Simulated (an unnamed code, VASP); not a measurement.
One calculation of Bi, two programs

INCAR

```
SYSTEM = Bi
PREC = Accurate
ENCUT = 520
EDIFF = 1E-8
ISMEAR = -1
SIGMA = 0.03
LREAL = .FALSE.
LASPH = .TRUE.
NELM = 100
ALGO = Normal
ISIF = 2
LWAVE = .FALSE.
LCHARG = .FALSE.
GGA = PE
LEFG = .TRUE.
NBANDS = 22
```

File KPOINTS:

```
regular mesh
0
G
  9 9 3
  0 0 0
```

File POSCAR:

```
Bi
1.0
    4.6134233682      0.0000000000      0.0000000000
   -2.3067116842      3.9953418354      0.0000000000
    0.0000000000      0.0000000000     12.0229525048
Bi
2
Direct
    0.3333333333      0.6666666667      0.2500000000
    0.6666666667      0.3333333333      0.7500000000
```

Input for the unnamed code:

```yaml
crystal:
  lattice:
    - [4.6134233682, 0.0, 0.0]
    - [-2.3067116842, 3.9953418354, 0.0]
    - [0.0, 0.0, 12.0229525048]
  atoms:
    - { symbol: Bi, position: [0.3333333333, 0.6666666667, 0.25] }
    - { symbol: Bi, position: [0.6666666667, 0.3333333333, 0.75] }
kpoints:
  mp_grid: { grid: [9, 9, 3] }
scf:
  occupations: { method: fermi_dirac, width: 0.03 }
hamiltonian:
  xc: pbe
  pseudopotentials: { kind: paw }
output:
  forces: true
  stress: true
  eigenvalues: true
  efg: { contact_densities: true }
```

Change from the starting cell: volume scaled by 1.05, PAW files.

Alike in both runs: task electric field gradients; functional PBE; k mesh 9 × 9 × 3; occupations fermi-dirac, width 0.03 eV; no spin polarisation.

```csv
,VASP,unnamed code
version,VASP 6.6.1,unnamed code
potentials or method,"VASP PAW PBE potentials, release 64 (Bi_d)","PAW with the unnamed code's default frozen-core files, scalar-relativistic"
plane-wave cutoff (eV),520,420
valence electrons in the cell,30,30
```

```csv
,VASP,unnamed code,unnamed code less VASP
pressure (GPa),-3.0,-3.0,+0.02
"traceless stress, the component that is largest in VASP (GPa)",2.74,2.74,+0.001
size of Vzz on the site where it differs most (V/Å²),143.1,138.9,-4.13
```

Spin-orbit coupling is off throughout.

Cost of the runs:

- unnamed code: 4.8 s of wall time on 1 thread of an Intel Xeon Platinum 8488C (Sapphire Rapids), started by `dft run input.yaml --threads 1 --pin off --max-ram 3072MiB --backend cpu --events-out ev --progress --plain --runs-dir out`.

Each time is that of a single run on a shared host, so it is rough. A run may also have computed things that aren't shown. The unnamed code was a development build. These times show the scale of the cost.
